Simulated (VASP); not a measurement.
Ta2O5, 7 atoms in the cell. The structure is tetragonal, space group I4/mmm (No. 139). Conventional cell: a = 5.509 Å, b = 5.509 Å, c = 9.551 Å, α = 90.00°, β = 90.00°, γ = 90.00°. Ta (site symmetry 4mm) has 5 O at 1.88 to 2.01 Å within 2.5 Å. O (site symmetry 4/mmm) has 2 Ta at 1.88 Å within 2.5 Å. Within 2.8 Å of O (site symmetry 2/m) lie 2 Ta at 2.01 Å and 4 O at 2.75 Å.  This cell differs from its parent crystal: strain +0.0500 x Voigt [1, 1, 0, 0, 0, 0].

* Program: VASP 6.6.1
* Task: single point
* Functional: r2SCAN
* Potentials or basis: VASP PAW PBE potentials, release 64 (Ta_pv, O)
* Cutoff: 520 eV
* k mesh: 8 × 8 × 8
* Occupations: gaussian, width 0.05 eV
* Spin: no spin polarisation
* Dipole correction: no
* Further INCAR settings: ALGO = Normal; EDIFF = 1e-06; NBANDS = 35

Potentials or basis: VASP PAW PBE potentials, release 64 (Ta_pv, O).

The run is started by

```console
$ cat potpaw_PBE.64/Ta_pv/POTCAR potpaw_PBE.64/O/POTCAR > POTCAR
$ cp INCAR.step1 INCAR
$ mpirun -np 1 vasp_std > vasp.out
$ cp INCAR.step2 INCAR
$ mpirun -np 1 vasp_std > vasp.out
```

Hardware: 1 thread of Oxide Virtual Turin-like Processor, with other jobs on the host.

Task: How long does it take, and how much memory?

Result: Wall time 36 min on 1 thread of Oxide Virtual Turin-like Processor (shared host), peak memory 0.47 GiB. Counts: k points 59.
